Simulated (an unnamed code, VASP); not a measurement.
One calculation of Al2Cu, two programs

Contents of INCAR:

```
PREC = Accurate
ENCUT = 520
EDIFF = 1E-6
ISMEAR = 0
SIGMA = 0.15
LREAL = F
LASPH = T
NELM = 100
ALGO = Normal
ISIF = 2
LWAVE = F
LCHARG = T
LELF = T
LVHAR = T
NBANDS = 16
```

File KPOINTS:

```
regular mesh
0
Gamma
  10 10 14
```

Contents of POSCAR:

```
Al2Cu
1.0
    4.3252000000      0.0000000000      0.0000000000
    0.0000000000      4.3252000000      0.0000000000
    0.0000000000      0.0000000000      2.6709000000
Al Cu
2 1
Direct
    0.5000000000      0.0000000000      0.5000000000
    0.0000000000      0.5000000000      0.5000000000
    0.0000000000      0.0000000000      0.0000000000
```

Input for the unnamed code:

```yaml
crystal:
  lattice:
    - [4.3252, 0.0, 0.0]
    - [0.0, 4.3252, 0.0]
    - [0.0, 0.0, 2.6709]
  atoms:
    - { symbol: Al, position: [0.5, 0.0, 0.5] }
    - { symbol: Al, position: [0.0, 0.5, 0.5] }
    - { symbol: Cu, position: [0.0, 0.0, 0.0] }
basis:
  ecutwfc: 520.0
kpoints:
  mp_grid: { grid: [10, 10, 14] }
hamiltonian:
  xc: lda
  pseudopotentials: { kind: paw, paw: { folder: soft_1 } }
scf:
  occupations: { method: gaussian, width: 0.15 }
output:
  forces: true
  stress: true
  eigenvalues: true
```

Alike in both runs: task single point; functional LDA; k mesh 10 × 10 × 14; occupations gaussian, width 0.15 eV; no spin polarisation.

|  | VASP | unnamed code |
| --- | --- | --- |
| version | VASP 6.6.1 | unnamed code |
| potentials or method | VASP PAW LDA potentials, release 64 (Al, Cu) | scalar-relativistic, plane waves, PAW |
| plane-wave cutoff (eV) | 520 | 520 |
| valence electrons in the cell | 17 | 25 |

VASP gave:

| Item | Value |
| --- | --- |
| gap on the k mesh at the Fermi level (eV) | none |
| pressure (GPa) | -5.0 |
| traceless stress, the component that is largest in VASP (GPa) | 5.53 |

Problem. Estimate the unnamed code's values.

Solution. gap on the k mesh at the Fermi level (eV): none; pressure (GPa): -5.3; traceless stress, the component that is largest in VASP (GPa): 5.52.

The unnamed code warns that its potentials were made for another functional, while VASP's fit it. LDA's correlation is that of Perdew and Zunger in VASP and of Perdew and Wang (1992) in the unnamed code. A gap of «none» marks a metal or a gap that the smearing closes. VASP's potentials hold 17 valence electrons a cell and the unnamed code's 25, so a difference there can come from the potentials and not from the codes.

Cost of the runs:

- unnamed code: 11 s of wall time on 2 threads of an Arm Neoverse N1, started by `dft run input.yaml --threads 2 --pin off --max-ram 4096MiB --backend cpu --events-out ev --progress --plain --runs-dir out`.

Each time is that of a single run on a host shared with other jobs, which can slow it. A time includes anything else that the run computed. The unnamed code was a development build. These times show the scale of the cost.
